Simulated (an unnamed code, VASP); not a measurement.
**Te2Mo: VASP beside the unnamed code**

The input POSCAR:

```
Te2Mo
1.0
    3.5613614769      0.0000000000      0.0000000000
   -1.7806807384      3.0842295110      0.0000000000
    0.0000000000      0.0000000000     31.5341825584
Mo Te
1 2
Direct
    0.3333333333      0.6666666667      0.2854045759
    0.6666666667      0.3333333333      0.3421377290
    0.6666666667      0.3333333333      0.2286714228
```

Contents of INCAR.step1:

```
  PREC = Accurate
  ENCUT = 520
  EDIFF = 1E-5
  ISMEAR = 0
  SIGMA = 0.01
  LREAL = F
  LASPH = T
  NELM = 80
  ALGO = Normal
  ISIF = 2
  LWAVE = T
  LDIPOL = T
  IDIPOL = 3
  DIPOL = 0.5 0.5 0.285
  GGA = PE
  NBANDS = 20
```

Contents of INCAR.step2:

```
  PREC = Accurate
  ENCUT = 520
  EDIFF = 1E-6
  ISMEAR = 0
  SIGMA = 0.01
  LREAL = F
  LASPH = T
  NELM = 80
  ALGO = Normal
  ISIF = 2
  LWAVE = F
  LCHARG = T
  LDIPOL = T
  IDIPOL = 3
  DIPOL = 0.5 0.5 0.285
  GGA = PE
  LHFCALC = T
  AEXX = 0.1
  PRECFOCK = Normal
  LELF = T
  LVHAR = T
  LVACPOTAV = T
  ISTART = 1
  NBANDS = 20
```

Contents of KPOINTS:

```
Automatic mesh
0
Gamma
  6 6 1
```

Input for the unnamed code:

```yaml
crystal:
  lattice:
    - [3.5613614769, 0.0, 0.0]
    - [-1.7806807384, 3.084229511, 0.0]
    - [0.0, 0.0, 31.5341825584]
  atoms:
    - { symbol: Mo, position: [0.3333333333, 0.6666666667, 0.2854045759] }
    - { symbol: Te, position: [0.6666666667, 0.3333333333, 0.342137729] }
    - { symbol: Te, position: [0.6666666667, 0.3333333333, 0.2286714228] }
  periodic: [true, true, false]
kpoints:
  mp_grid: { grid: [6, 6, 1] }
hamiltonian:
  xc: { exchange: pbe, correlation: pbe, exx: { coeff: 0.1 } }
scf:
  occupations: { method: fixed }
  n_extra_bands: 4
output:
  forces: true
  stress: true
  eigenvalues: true
```

Alike in both runs: task single point; functional PBE-based global hybrid with a share of 0.1 of exact exchange; k mesh 6 × 6 × 1; no spin polarisation.

|  | VASP | unnamed code |
| --- | --- | --- |
| version | VASP 6.6.1 | unnamed code |
| potentials or method | VASP PAW PBE potentials, release 64 (Mo_sv, Te) | plane waves |
| plane-wave cutoff (eV) | 520 | 420 |
| occupations | gaussian, width 0.01 eV | fixed |
| valence electrons in the cell | 26 | 46 |

VASP gave:

```
gap on the k mesh at the Fermi level (eV) : 1.48
rms of the force components (eV/Å)        : 0.013
```

Task: What did the unnamed code give for the same quantities?

Result: gap on the k mesh at the Fermi level (eV): 1.46; rms of the force components (eV/Å): 0.011.

VASP's potentials were made for PBE, not for PBE-based global hybrid. Atom by atom the forces differ by 0.002 eV/Å (rms over components). VASP's potentials hold 26 valence electrons a cell and the unnamed code's 46, so a difference there can come from the potentials and not from the codes. The unnamed code's warnings: stress exchange threshold loose, stress scf threshold loose.

Spin-orbit coupling is off throughout.

How long it took:

- unnamed code: 120 s of wall time on 4 threads of an Arm Neoverse N1, started by `dft run input.yaml --threads 4 --pin off --max-ram 4608MiB --backend cpu --events-out ev --progress --plain --runs-dir out`.

Each run was timed once on a host shared with other jobs, which can slow it. A time includes anything else that the run computed. The unnamed code was a development build.
